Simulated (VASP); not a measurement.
Set up this calculation in VASP 6.6.1, as the native input.

* Task: single point
* Functional: PBE
* Potentials or basis: VASP PAW PBE potentials, release 64 (Os, Ca_sv, H)
* Cutoff: 600 eV
* k mesh: 10 × 10 × 10
* Occupations: fermi-dirac, width 0.0599 eV
* Spin: no spin polarisation
* Dipole correction: no
* Further INCAR settings: ALGO = Normal; EDIFF = 1e-06; NBANDS = 23

The structure of Ca2H2Os lies in POSCAR:

```
Ca2H2Os
1.0
    0.0000000000      3.6291180000      0.0000000000
    3.6291180000      0.0000000000      0.0000000000
    1.8145590000      1.8145590000     -6.1946540000
Os Ca H
1 2 2
Direct
    0.0000000000      0.0000000000      0.0000000000
    0.3468100000      0.3468100000      0.3063800000
    0.6531900000      0.6531900000      0.6936200000
    0.1433100000      0.1433100000      0.7133800000
    0.8566900000      0.8566900000      0.2866200000
```

One way to write it, as run:

INCAR

```
SYSTEM = Ca2H2Os
PREC = Accurate
ENCUT = 600
EDIFF = 1E-6
ISMEAR = -1
SIGMA = 0.0599
LREAL = .FALSE.
LASPH = .TRUE.
NELM = 120
ALGO = Normal
ISIF = 2
LWAVE = .FALSE.
LCHARG = .TRUE.
GGA = PE
LELF = .TRUE.
LVHAR = .TRUE.
NBANDS = 23
GGA_COMPAT = .FALSE.
```

KPOINTS

```
Automatic mesh
0
G
  10 10 10
  0 0 0
```

Potentials or basis: VASP PAW PBE potentials, release 64 (Os, Ca_sv, H).

The run is started by

```bash
$ cat potpaw_PBE.64/Os/POTCAR potpaw_PBE.64/Ca_sv/POTCAR potpaw_PBE.64/H/POTCAR > POTCAR
$ mpirun -np 1 vasp_std > vasp.out
```

It gave:

```
Pressure               : -4.9 GPa
Largest force          : 2.359 eV/Å
Band gap on the k mesh : zero (bands 15 and 16 overlap by 0.65 eV)
```

Caveat: the stress differs along the axes, from -9 to -3 GPa; spin-orbit coupling is left out, which moves the levels of the heavy elements; forces of over 1 eV/Å act on the atoms, so gaps and moduli don't describe the material at rest.

It took 5.3 min on 1 thread of Intel Xeon 8481C (shared host), peak memory 0.39 GiB.
